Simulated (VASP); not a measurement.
# Be (Fm-3m) in VASP: further runs

Runs on Be. Level: PBEsol. Tasks: relaxation of cell and atoms.

Program: VASP 6.6.1. These are calculated values, not measurements. Logs are shortened: lines on timing, memory, paths and dates and some standing lists are left out, and cuts for length are marked.

**1. The cell of the first run**

It takes space group Fm-3m (No. 225, cubic). Conventional cell: a = 3.146 Å, b = 3.146 Å, c = 3.146 Å, α = 90.00°, β = 90.00°, γ = 90.00°. Within 2.9 Å of Be (site symmetry m-3m) lie 12 Be at 2.22 Å.

This isn't the form of Be at room conditions, which is hcp.

**2. Relaxation of cell and atoms, PBEsol**

File INCAR:

```
PREC = Accurate ; ENCUT = 600
EDIFF = 1E-6 ; ISMEAR = 0
SIGMA = 0.1 ; LREAL = F
LASPH = T ; NELM = 80
ALGO = Fast ; ISIF = 3
LWAVE = F ; LCHARG = F
GGA = PS ; IBRION = 2
NSW = 100 ; EDIFFG = -0.01
```

File KPOINTS:

```
regular mesh
0
Gamma
  30 30 30
```

File POSCAR:

```
Be
1.0
    0.0000000000      1.5730955712      1.5730955712
    1.5730955712      0.0000000000      1.5730955712
    1.5730955712      1.5730955712      0.0000000000
Be
1
Direct
    0.0000000000      0.0000000000      0.0000000000
```

Potentials or basis: VASP PAW PBE potentials, release 64 (Be).

Command:

```
> cat potpaw_PBE.64/Be/POTCAR > POTCAR
> mpirun -np 1 vasp_std > vasp.out
```

OUTCAR:

```text
PREC = Accurate
   ENCUT = 600
   EDIFF = 1E-6
   ISMEAR = 0
   LREAL = F
   LASPH = T
   NELM = 80
   ISIF = 3
   GGA = PS
   IBRION = 2
   NSW = 100
   EDIFFG = -0.01

 ion  position               nearest neighbor table
   1  0.000  0.000  0.000-

  LATTYP: Found a face centered cubic cell.
 ALAT       =     3.1461911424

  Lattice vectors:

 A1 = (   0.0000000000,   1.5730955712,   1.5730955712)
 A2 = (   1.5730955712,   0.0000000000,   1.5730955712)
 A3 = (   1.5730955712,   1.5730955712,   0.0000000000)

Analysis of symmetry for initial positions (statically):
=====================================================================
 Subroutine PRICEL returns:
 Original cell was already a primitive cell.

 Routine SETGRP: Setting up the symmetry group for a
 face centered cubic supercell.

 Subroutine GETGRP returns: Found 48 space group operations
 (whereof 48 operations were pure point group operations)
 out of a pool of 48 trial point group operations.

The static configuration has the point symmetry O_h .

Analysis of symmetry for dynamics (positions and initial velocities):
=====================================================================
 Subroutine PRICEL returns:
 Original cell was already a primitive cell.

 Routine SETGRP: Setting up the symmetry group for a
 face centered cubic supercell.

 Subroutine GETGRP returns: Found 48 space group operations
 (whereof 48 operations were pure point group operations)
 out of a pool of 48 trial point group operations.

The dynamic configuration has the point symmetry O_h .

 Subroutine INISYM returns: Found 48 space group operations
 (whereof 48 operations are pure point group operations),
 and found     1 'primitive' translations

----------------------------------------------------------------------------------------

                                     Primitive cell

  volume of cell :       7.7857

  direct lattice vectors                    reciprocal lattice vectors
     0.000000000  1.573095571  1.573095571    -0.317844643  0.317844643  0.317844643
[... 137 lines left out ...]
------------------------ aborting loop because EDIFF is reached ----------------------------------------

  FORCE on cell =-STRESS in cart. coord.  units (eV):
  Direction    XX          YY          ZZ          XY          YZ          ZX
  --------------------------------------------------------------------------------------
  -------------------------------------------------------------------------------------
  Total        0.0198507      0.0198507      0.0198507      0.0000000      0.0000000     -0.0000000
  in kB        4.0849993      4.0849993      4.0849993      0.0000000      0.0000000     -0.0000000
  external PRESSURE =       4.0849993 kB  Pullay stress =       0.0000000 kB

 VOLUME and BASIS-vectors are now :
 -----------------------------------------------------------------------------
  energy-cutoff  :      600.00
  volume of cell :        7.79
      direct lattice vectors                 reciprocal lattice vectors
     0.000000000  1.573095571  1.573095571    -0.317844643  0.317844643  0.317844643
     1.573095571  0.000000000  1.573095571     0.317844643 -0.317844643  0.317844643
     1.573095571  1.573095571  0.000000000     0.317844643  0.317844643 -0.317844643

 POSITION                                       TOTAL-FORCE (eV/Angst)
 -----------------------------------------------------------------------------------
      0.00000      0.00000      0.00000        -0.000000      0.000000      0.000000
 -----------------------------------------------------------------------------------
    total drift:                                0.000000      0.000000      0.000000

  FREE ENERGIE OF THE ION-ELECTRON SYSTEM (eV)
  ---------------------------------------------------
  free  energy   TOTEN  =        -3.9191416648 eV

  energy  without entropy=       -3.9188005186  energy(sigma->0) =       -3.91897109

--------------------------------------- Ionic step        2  -------------------------------------------

 number of electron       2.0000000 magnetization

 Free energy of the ion-electron system (eV)
  ---------------------------------------------------
  ext. energy  EPLUGINS =         0.00000000
  ---------------------------------------------------
  free energy    TOTEN  =        -3.91917389 eV

  energy without entropy =       -3.91881603  energy(sigma->0) =       -3.91899496

 E-fermi :   7.6348     XC(G=0): -10.6529

 val. band max:        7.6340683065   @ k =  -0.3667   0.3333   0.0000
 cond. band min:       7.6375275323   @ k =  -0.3333   0.4000   0.0667
 fundamental gap:      0.0034592258
 Fermi energy:         7.6347504546

 k-point     1 :       0.0000    0.0000    0.0000
  band No.  band energies     occupation
      1      -4.2974      2.00000
      2      27.1931      0.00000
      3      27.1931      0.00000
      4      27.1931      0.00000
      5      36.8951      0.00000
[... 177 lines left out ...]
 k-point    24 :       0.2667    0.0333    0.0000
  band No.  band energies     occupation
      1      -2.1054      2.00000
      2      16.5834      0.00000
      3      24.4685      0.00000
      4      25.6851      0.00000
      5      35.3335      0.00000

 [... further k-points ...]
[... 5 lines left out ...]
  --------------------------------------------------------------------------------------
  -------------------------------------------------------------------------------------
  Total        0.0027778      0.0027778      0.0027778      0.0000000      0.0000000      0.0000000
  in kB        0.5699965      0.5699965      0.5699965      0.0000000      0.0000000      0.0000000
  external PRESSURE =       0.5699965 kB  Pullay stress =       0.0000000 kB

 VOLUME and BASIS-vectors are now :
 -----------------------------------------------------------------------------
  energy-cutoff  :      600.00
  volume of cell :        7.81
      direct lattice vectors                 reciprocal lattice vectors
     0.000000000  1.574602050  1.574602050    -0.317540549  0.317540549  0.317540549
     1.574602050  0.000000000  1.574602050     0.317540549 -0.317540549  0.317540549
     1.574602050  1.574602050  0.000000000     0.317540549  0.317540549 -0.317540549

 POSITION                                       TOTAL-FORCE (eV/Angst)
 -----------------------------------------------------------------------------------
      1.57460      1.57460      0.00000        -0.000000     -0.000000     -0.000000
 -----------------------------------------------------------------------------------
    total drift:                               -0.000000     -0.000000     -0.000000

  FREE ENERGIE OF THE ION-ELECTRON SYSTEM (eV)
  ---------------------------------------------------
  free  energy   TOTEN  =        -3.9191738949 eV

  energy  without entropy=       -3.9188160335  energy(sigma->0) =       -3.91899496

 reached required accuracy - stopping structural energy minimisation
```

OSZICAR:

```text
N       E                     dE             d eps       ncg     rms          rms(c)
DAV:   1    -0.182709575988E+01   -0.18271E+01   -0.12136E+03  7895   0.366E+02
DAV:   2    -0.392425567884E+01   -0.20972E+01   -0.19628E+01 10355   0.424E+01
DAV:   3    -0.393313190565E+01   -0.88762E-02   -0.88755E-02  8820   0.238E+00
DAV:   4    -0.393313601103E+01   -0.41054E-05   -0.41052E-05 10675   0.546E-02
DAV:   5    -0.393313601197E+01   -0.94321E-09   -0.14018E-08  8835   0.531E-04    0.823E-01
RMM:   6    -0.392305888006E+01    0.10077E-01   -0.77836E-04  7517   0.445E-01    0.503E-01
RMM:   7    -0.391914120440E+01    0.39177E-02   -0.89365E-04  7520   0.444E-01    0.974E-03
RMM:   8    -0.391914101612E+01    0.18828E-06   -0.44035E-05  7507   0.779E-02    0.359E-03
RMM:   9    -0.391914166483E+01   -0.64872E-06   -0.17985E-06  7461   0.165E-02
   1 F= -.39191417E+01 E0= -.39189711E+01  d E =-.391914E+01
       N       E                     dE             d eps       ncg     rms          rms(c)
DAV:   1    -0.391917442031E+01   -0.33404E-04   -0.10832E-04  8860   0.121E-01    0.453E-03
RMM:   2    -0.391917389488E+01    0.52542E-06   -0.70776E-08  4618   0.350E-03
   2 F= -.39191739E+01 E0= -.39189950E+01  d E =-.322300E-04
```

CONTCAR:

```text
Be
   1.00000000000000
     0.0000000000000000    1.5746020500210871    1.5746020500210871
     1.5746020500210871    0.0000000000000000    1.5746020500210871
     1.5746020500210871    1.5746020500210871    0.0000000000000000
  Be
     1
Direct
     0.0000000000000000    0.0000000000000000    1.0000000000000000

  0.00000000E+00  0.00000000E+00  0.00000000E+00
```

Wall time 50 s (1 thread of Intel Xeon 8259CL, shared host); peak memory 0.15 GiB.

What came out:

- Free energy: -3.9192 eV
- Relaxed volume: 7.81 Å³/atom
- Relaxed cell: a = 2.227 Å, b = 2.227 Å, c = 2.227 Å, α = 60.00°, β = 60.00°, γ = 60.00°
- Space group after relaxing (to 0.1 Å): Fm-3m (No. 225)
- Energy gained by relaxing: 0.0 meV/atom
- Ionic steps: 2
- Pressure after relaxing: 0.1 GPa
- Band gap on the k mesh: zero (bands 1 and 2 overlap by 0.70 eV)

Final structure:
```
Be
1.0
     0.00000    1.57460    1.57460
     1.57460    0.00000    1.57460
     1.57460    1.57460    0.00000
Be
1
Direct
  0.00000 0.00000 0.00000
```

Levels at points of the mesh, in eV from the Fermi level:
| k point | band 1 | band 2 | band 3 | band 4 | band 5 |
| --- | --- | --- | --- | --- | --- |
| (0.00, 0.00, 0.00) | -11.93 | 19.56 | 19.56 | 19.56 | 29.26 |
| (0.50, 0.00, 0.00) | -5.36 | 0.04 | 16.59 | 16.59 | 26.38 |
| (0.50, 0.50, 0.00) | -2.72 | 3.86 | 9.56 | 9.56 | 15.24 |

Caveat: the PAW data sets were made with another functional, which shifts forces and pressure a little.

**3. Relaxation of cell and atoms, PBEsol**

This run uses another cell than the first one, of 7.81 Å³/atom.

File INCAR:

```
PREC = Accurate
ENCUT = 600
EDIFF = 1E-6
ISMEAR = 0
SIGMA = 0.1
LREAL = F
LASPH = T
NELM = 80
ALGO = Normal
ISIF = 3
LWAVE = F
LCHARG = F
GGA = PS
IBRION = 2
NSW = 100
EDIFFG = -0.01
```

KPOINTS is that of step 2.

File POSCAR:

```
Be
1.0
    0.0000000000      1.5745936113      1.5745936113
    1.5745936113      0.0000000000      1.5745936113
    1.5745936113      1.5745936113      0.0000000000
Be
1
Direct
    0.5000000000      0.5000000000      0.5000000000
```

Potentials or basis: VASP PAW PBE potentials, release 64 (Be).

Command:

```
> cat potpaw_PBE.64/Be/POTCAR > POTCAR
> mpirun -np 1 vasp_std > vasp.out
```

Run time: 37 s. Hardware: 1 thread of Intel Xeon 8259CL, shared host; peak memory 0.14 GiB.

Results (log left out):

| Property | Result |
| --- | --- |
| Free energy | -3.9192 eV |
| Pressure after relaxing | 0.1 GPa |
| Band gap on the k mesh | zero (bands 1 and 2 overlap by 0.70 eV) |

Final structure:
```
Be
1.0
     0.00000    1.57459    1.57459
     1.57459    0.00000    1.57459
     1.57459    1.57459    0.00000
Be
1
Cartesian
  1.5746 1.5746 1.5746
```

Levels at points of the mesh, in eV from the Fermi level:
| k point | band 1 | band 2 | band 3 | band 4 | band 5 |
| --- | --- | --- | --- | --- | --- |
| (0.00, 0.00, 0.00) | -11.93 | 19.56 | 19.56 | 19.56 | 29.26 |
| (0.50, 0.00, 0.00) | -5.36 | 0.04 | 16.59 | 16.59 | 26.38 |
| (0.50, 0.50, 0.00) | -2.72 | 3.86 | 9.56 | 9.56 | 15.24 |

Caveat: the relaxation stopped at its first step, so nothing moved; the PAW data sets were made with another functional, which shifts forces and pressure a little.
